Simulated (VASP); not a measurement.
A run of VASP 6.6.1 is set up as follows.

The input INCAR:

```
SYSTEM = MnGa3
PREC = Accurate
ENCUT = 520
EDIFF = 1E-6
ISMEAR = 0
SIGMA = 0.1
LREAL = .FALSE.
LASPH = .TRUE.
NELM = 80
ALGO = Fast
ISIF = 2
LWAVE = .FALSE.
LCHARG = .FALSE.
GGA = PE
NBANDS = 34
```

KPOINTS

```
regular mesh
0
G
  12 12 12
  0 0 0
```

POSCAR

```
MnGa3
1.0
    0.0000000000      3.2028232900      3.2028232900
    3.2028232900      0.0000000000      3.2028232900
    3.2028232900      3.2028232900      0.0000000000
Ga Mn
3 1
Direct
    0.2500000000      0.2500000000      0.2500000000
    0.7500000000      0.7500000000      0.7500000000
    0.5000000000      0.5000000000      0.5000000000
    0.0000000000      0.0000000000      0.0000000000
```

Potentials or basis: VASP PAW PBE potentials, release 64 (Ga_d, Mn_pv).

The run is started by

```sh
$ cat potpaw_PBE.64/Ga_d/POTCAR potpaw_PBE.64/Mn_pv/POTCAR > POTCAR
$ mpirun -np 1 vasp_std > vasp.out
```

**Question.** What does it give for the pressure?

**Answer.** -6.6 GPa.

**Question.** What does it give for the band gap on the k mesh?

**Answer.** Zero (bands 26 and 27 overlap by 0.72 eV).

Caveat: the cell stands under tension; the run has no spin polarisation. Spin polarisation is off, so any magnetic state and its effect on volume and gap are missing.

The PBE single point behind this (4 atoms in its input) took 92 s on one MPI rank of Intel Xeon 6975P-C (Granite Rapids). The host was shared with other jobs.
